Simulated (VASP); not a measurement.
# GaHgS (P4/mmm) in VASP: further runs, part 2 of 3

VASP 6.6.1. Earlier steps stand in the parts before.

## 3. Relaxation of cell and atoms, PBE

This run uses another cell than the first one, of 21.23 Å³/atom.

INCAR reads:

```
SYSTEM = GaHgS
ALGO     = Normal         ! electronic algorithm
EDIFF    = 1E-7           ! SCF threshold, eV
EDIFFG   = -0.04          ! ionic threshold
ENCUT    = 500            ! plane-wave cutoff, eV
GGA      = PE             ! functional
GGA_COMPAT= .FALSE.      
IBRION   = 2              ! ionic algorithm
ISIF     = 3              ! what is computed and relaxed
ISMEAR   = 0              ! smearing method
LASPH    = .TRUE.         ! aspherical terms in the spheres
LCHARG   = .FALSE.        ! write CHGCAR
LREAL    = .FALSE.        ! projectors in reciprocal space
LWAVE    = .FALSE.        ! write WAVECAR
NELM     = 120            ! most SCF steps
NELMIN   = 4            
NSW      = 90             ! ionic steps
PREC     = Accurate       ! precision mode
SIGMA    = 0.1            ! smearing width, eV
```

KPOINTS reads:

```
k-points
0
G
  4 4 4
  0 0 0
```

POSCAR reads:

```
GaHgS
1.0
    3.9691033100      0.0000000000      0.0000000000
    0.0000000000      3.9691033100      0.0000000000
    0.0000000000      0.0000000000      4.0426994000
Ga Hg S
1 1 1
Direct
    0.5000000000      0.5000000000      0.0000000000
    0.5000000000      0.5000000000      0.5000000000
    0.0000000000      0.0000000000      0.0000000000
```

Potentials or basis: VASP PAW PBE potentials, release 64 (Ga_d, Hg, S).

Started as:

```
$ cat potpaw_PBE.64/Ga_d/POTCAR potpaw_PBE.64/Hg/POTCAR potpaw_PBE.64/S/POTCAR > POTCAR
$ mpirun -np 1 vasp_std > vasp.out
```

OUTCAR:

```text
SYSTEM = GaHgS
   EDIFF = 1E-7
   EDIFFG = -0.04
   ENCUT = 500
   GGA = PE
   IBRION = 2
   ISIF = 3
   ISMEAR = 0
   LASPH = .TRUE.
   LREAL = .FALSE.
   NELM = 120
   NELMIN = 4
   NSW = 90
   PREC = Accurate

 ion  position               nearest neighbor table
   1  0.500  0.500  0.000-   2 2.02   2 2.02   3 2.81   3 2.81   3 2.81   3 2.81
   2  0.500  0.500  0.500-   1 2.02   1 2.02
   3  0.000  0.000  0.000-   1 2.81   1 2.81   1 2.81   1 2.81

  LATTYP: Found a simple tetragonal cell.
 ALAT       =     3.9691033100
 C/A-ratio  =     1.0185422460

  Lattice vectors:

 A1 = (   3.9691033100,   0.0000000000,   0.0000000000)
 A2 = (   0.0000000000,   3.9691033100,   0.0000000000)
 A3 = (   0.0000000000,   0.0000000000,   4.0426994000)

Analysis of symmetry for initial positions (statically):
=====================================================================
 Subroutine PRICEL returns:
 Original cell was already a primitive cell.

 Routine SETGRP: Setting up the symmetry group for a
 simple tetragonal supercell.

 Subroutine GETGRP returns: Found 16 space group operations
 (whereof 16 operations were pure point group operations)
 out of a pool of 16 trial point group operations.

The static configuration has the point symmetry D_4h.

Analysis of symmetry for dynamics (positions and initial velocities):
=====================================================================
 Subroutine PRICEL returns:
 Original cell was already a primitive cell.

 Routine SETGRP: Setting up the symmetry group for a
 simple tetragonal supercell.

 Subroutine GETGRP returns: Found 16 space group operations
 (whereof 16 operations were pure point group operations)
 out of a pool of 16 trial point group operations.

The dynamic configuration has the point symmetry D_4h.

 Subroutine INISYM returns: Found 16 space group operations
 (whereof 16 operations are pure point group operations),
 and found     1 'primitive' translations
[... 123 lines left out ...]
 Gauss-broadening in eV      SIGMA  =   0.10
  energy-cutoff  :      500.00
  volume of cell :       63.69
 maximum number of plane-waves:      1638
 NGX is ok and might be reduce to    30

--------------------------------------- Ionic step        1  -------------------------------------------

 number of electron      30.9999997 magnetization

 Free energy of the ion-electron system (eV)
  ---------------------------------------------------
  ext. energy  EPLUGINS =         0.00000000
  ---------------------------------------------------
  free energy    TOTEN  =        -2.69764501 eV

  energy without entropy =       -2.69318762  energy(sigma->0) =       -2.69541631

------------------------ aborting loop because EDIFF is reached ----------------------------------------

  FORCE on cell =-STRESS in cart. coord.  units (eV):
  Direction    XX          YY          ZZ          XY          YZ          ZX
  --------------------------------------------------------------------------------------
  -------------------------------------------------------------------------------------
  Total       -1.4432772     -1.4432772     48.3765498      0.0000000      0.0000000      0.0000000
  in kB      -36.3081469    -36.3081469   1216.9961864      0.0000000      0.0000000      0.0000000
  external PRESSURE =     381.4599642 kB  Pullay stress =       0.0000000 kB
[... 92 lines left out ...]
  FREE ENERGIE OF THE ION-ELECTRON SYSTEM (eV)
  ---------------------------------------------------
  free  energy   TOTEN  =        -7.2894701539 eV

  energy  without entropy=       -7.2836735989  energy(sigma->0) =       -7.28657188

 E-fermi :   4.4902     XC(G=0): -10.2615

 val. band max:        4.4604179801   @ k =   0.5000   0.0000   0.0000
 cond. band min:       4.5054509813   @ k =   0.2500   0.0000   0.5000
 fundamental gap:      0.0450330012
 Fermi energy:         4.4902124730

 k-point     1 :       0.0000    0.0000    0.0000
  band No.  band energies     occupation
      1     -11.6066      2.00000
      2     -11.0415      2.00000
      3     -11.0087      2.00000
      4     -10.9483      2.00000
      5     -10.9483      2.00000
      6     -10.2754      2.00000
[... 373 lines left out ...]
      6      -7.7412      2.00000
[... 11 lines left out ...]
     18       5.7369      0.00000
     19      12.2619      0.00000

[... ionic steps 4 to 12 ...]

--------------------------------------- Ionic step       13  -------------------------------------------

 number of electron      30.9999934 magnetization

------------------------ aborting loop because EDIFF is reached ----------------------------------------
[... 69 lines left out ...]
--------------------------------------- Ionic step       15  -------------------------------------------

 number of electron      30.9999937 magnetization

 Free energy of the ion-electron system (eV)
  ---------------------------------------------------
  ext. energy  EPLUGINS =         0.00000000
  ---------------------------------------------------
  free energy    TOTEN  =        -7.68279298 eV

  energy without entropy =       -7.67455022  energy(sigma->0) =       -7.67867160

 E-fermi :   3.2458     XC(G=0):  -9.6079

 val. band max:        3.0534063583   @ k =   0.2500   0.0000   0.5000
 cond. band min:       3.2648306603   @ k =   0.5000   0.2500   0.0000
 fundamental gap:      0.2114243021
 Fermi energy:         3.2457801924

 k-point     1 :       0.0000    0.0000    0.0000
  band No.  band energies     occupation
      1     -12.2313      2.00000
      2     -11.9590      2.00000
      3     -11.9386      2.00000
      4     -11.9246      2.00000
      5     -11.9246      2.00000
      6     -10.7527      2.00000
[... 415 lines left out ...]
  FREE ENERGIE OF THE ION-ELECTRON SYSTEM (eV)
  ---------------------------------------------------
  free  energy   TOTEN  =        -7.6827929796 eV

  energy  without entropy=       -7.6745502235  energy(sigma->0) =       -7.67867160

 reached required accuracy - stopping structural energy minimisation
```

OSZICAR:

```text
N       E                     dE             d eps       ncg     rms          rms(c)
DAV:   1     0.242230221521E+03    0.24223E+03   -0.14940E+04   690   0.211E+03
DAV:   2     0.160759817589E+02   -0.22615E+03   -0.21616E+03   742   0.463E+02
DAV:   3    -0.284617916922E+01   -0.18922E+02   -0.18237E+02   818   0.120E+02
[... 168 lines left out ...]
DAV:   4    -0.768295449974E+01    0.39186E-02   -0.31218E-03   967   0.640E-01    0.842E-02
DAV:   5    -0.768279236873E+01    0.16213E-03   -0.41443E-04   899   0.193E-01    0.267E-02
DAV:   6    -0.768279242499E+01   -0.56258E-07   -0.35310E-05   824   0.567E-02    0.939E-03
DAV:   7    -0.768279295386E+01   -0.52888E-06   -0.12766E-06   985   0.176E-02    0.279E-03
DAV:   8    -0.768279297964E+01   -0.25775E-07   -0.38988E-07   688   0.633E-03
  15 F= -.76827930E+01 E0= -.76786716E+01  d E =-.430551E-02
```

CONTCAR:

```text
GaHgS
   1.00000000000000
     3.5550642151485627    0.0000000000000000    0.0000000000000000
     0.0000000000000000    3.5550642151485627    0.0000000000000000
     0.0000000000000000    0.0000000000000000    5.7408935951037385
  Ga              Hg              S
     1     1     1
Direct
     0.5000000000000000    0.5000000000000000    1.0000000000000000
     0.5000000000000000    0.5000000000000000    0.5000000000000000
     0.0000000000000000    0.0000000000000000    0.0000000000000000

  0.00000000E+00  0.00000000E+00  0.00000000E+00
  0.00000000E+00  0.00000000E+00  0.00000000E+00
  0.00000000E+00  0.00000000E+00  0.00000000E+00
```

It took 4.5 min on 1 thread of Intel Xeon 8481C, shared host; peak memory 0.19 GiB.

Results:

```
Free energy                           : -7.6828 eV
Relaxed volume                        : 24.19 Å³/atom
Relaxed cell                          : a = 3.555 Å, b = 3.555 Å, c = 5.741 Å, α = 90.00°, β = 90.00°, γ = 90.00°
Space group after relaxing (to 0.1 Å) : P4/mmm (No. 123)
Energy gained by relaxing             : 1661.7 meV/atom
Ionic steps                           : 15
Pressure after relaxing               : 0.1 GPa
Band gap on the k mesh                : zero (an odd number of electrons rules out a gap without spin polarisation)
```

The path:
```
step  energy change (eV)  largest force (eV/Å)  pressure (GPa)  volume (Å³)
   1              0.0000                0.0000           38.15        63.69
   2             -3.5897                0.0000          -10.90       108.04
   3             -4.5918                0.0000           -4.84        85.08
   4             -4.5937                0.0000           -4.76        84.67
   5             -4.5945                0.0000           -4.46        83.58
   6             -4.5949                0.0000           -4.58        83.96
   7             -4.8685                0.0000           -2.20        76.13
   8             -4.9387                0.0000            0.09        71.88
   9             -4.8225                0.0000            6.68        63.70
  10             -4.9475                0.0000            0.93        70.37
  11             -4.9484                0.0000            1.31        69.73
  12             -4.9768                0.0000            0.95        70.61
  13             -4.9808                0.0000            0.84        71.03
  14             -4.9808                0.0000            0.83        71.08
  15             -4.9851                0.0000            0.08        72.56
```

Final structure:
```yaml
crystal:
  lattice:
    - [3.55506, 0.00000, 0.00000]
    - [0.00000, 3.55506, 0.00000]
    - [0.00000, 0.00000, 5.74089]
  atoms:
    - { symbol: Ga, position: [0.50000, 0.50000, 0.00000] }
    - { symbol: Hg, position: [0.50000, 0.50000, 0.50000] }
    - { symbol: S, position: [0.00000, 0.00000, 0.00000] }
```

Levels at points of the mesh, in eV from the Fermi level:
| k point | band 14 | band 15 | band 16 | band 17 | band 18 | band 19 |
| --- | --- | --- | --- | --- | --- | --- |
| (0.00, 0.00, 0.00) | -3.15 | -3.15 | -1.33 | 2.24 | 4.77 | 7.45 |
| (0.50, 0.00, 0.00) | -2.39 | -1.78 | -0.66 | 0.35 | 3.10 | 3.21 |
| (0.50, 0.50, 0.00) | -4.36 | -2.03 | 0.24 | 0.97 | 2.64 | 2.64 |
| (0.00, 0.00, 0.50) | -3.06 | -3.06 | -1.50 | 3.50 | 4.74 | 5.73 |
| (0.50, 0.00, 0.50) | -3.09 | -1.79 | 1.88 | 1.93 | 2.83 | 3.46 |
| (0.50, 0.50, 0.50) | -4.90 | -2.00 | -1.90 | 1.62 | 1.62 | 6.81 |

Caveat: the k points lie up to 0.44 Å⁻¹ apart in the final cell, too coarse for converged energies and pressures of a metal; a cell axis changed by over 15 % at a fixed basis, so the end point is rough; spin-orbit coupling is left out, which moves the levels of the heavy elements.

## 4. Single point, PBE

INCAR reads:

```
SYSTEM = GaHgS
ALGO = Normal
EDIFF = 1E-6
ENCUT = 500
GGA = PE
GGA_COMPAT = .False.
ISIF = 2
ISMEAR = 0
LASPH = .True.
LCHARG = .True.
LELF = .True.
LREAL = .False.
LVHAR = .True.
LWAVE = .False.
NBANDS = 22
NELM = 120
PREC = Accurate
SIGMA = 0.1
```

KPOINTS reads:

```
k-points
0
Gamma
  4 4 4
  0 0 0
```

POSCAR reads:

```
GaHgS
1.0
    3.5507157952      0.0000000000      0.0000000000
    0.0000000000      3.5507157952      0.0000000000
    0.0000000000      0.0000000000      5.7695893715
Ga Hg S
1 1 1
Direct
    0.5000000000      0.5000000000      0.0000000000
    0.5000000000      0.5000000000      0.5000000000
    0.0000000000      0.0000000000      0.0000000000
```

Started as:

```
$ cat potpaw_PBE.64/Ga_d/POTCAR potpaw_PBE.64/Hg/POTCAR potpaw_PBE.64/S/POTCAR > POTCAR
$ mpirun -np 1 vasp_std > vasp.out
```

Run time: 25 s. Hardware: 1 thread of Intel Xeon 8481C, shared host; peak memory 0.19 GiB.

It converged, with:

```
Free energy            : -7.7115 eV
Pressure               : 0.2 GPa
Band gap on the k mesh : zero (an odd number of electrons rules out a gap without spin polarisation)
```

Stress tensor (GPa, compression positive):
```
0.15 0.00 0.00
0.00 0.15 0.00
0.00 0.00 0.41
```

Levels at points of the mesh, in eV from the Fermi level:
```csv
k point,band 13,band 14,band 15,band 16,band 17,band 18,band 19,band 20
"(0.00, 0.00, 0.00)",-4.41,-3.17,-3.17,-1.37,2.23,4.76,7.47,7.47
"(0.50, 0.00, 0.00)",-2.43,-2.41,-1.80,-0.67,0.33,3.08,3.21,3.31
"(0.50, 0.50, 0.00)",-5.89,-4.38,-2.05,0.20,0.98,2.62,2.62,5.64
"(0.00, 0.00, 0.50)",-3.12,-3.08,-3.08,-1.56,3.41,4.72,5.67,6.88
"(0.50, 0.00, 0.50)",-3.71,-3.11,-1.81,1.88,1.88,2.82,3.45,4.61
"(0.50, 0.50, 0.50)",-5.51,-4.90,-2.02,-1.88,1.62,1.62,6.70,7.61
```

Caveat: the k points lie up to 0.44 Å⁻¹ apart, too coarse for converged energies and pressures of a metal; spin-orbit coupling is left out, which moves the levels of the heavy elements.

(Part 2 of 3 ends here.)

The gap in the log of VASP goes by the Fermi energy; the results here count the filled bands.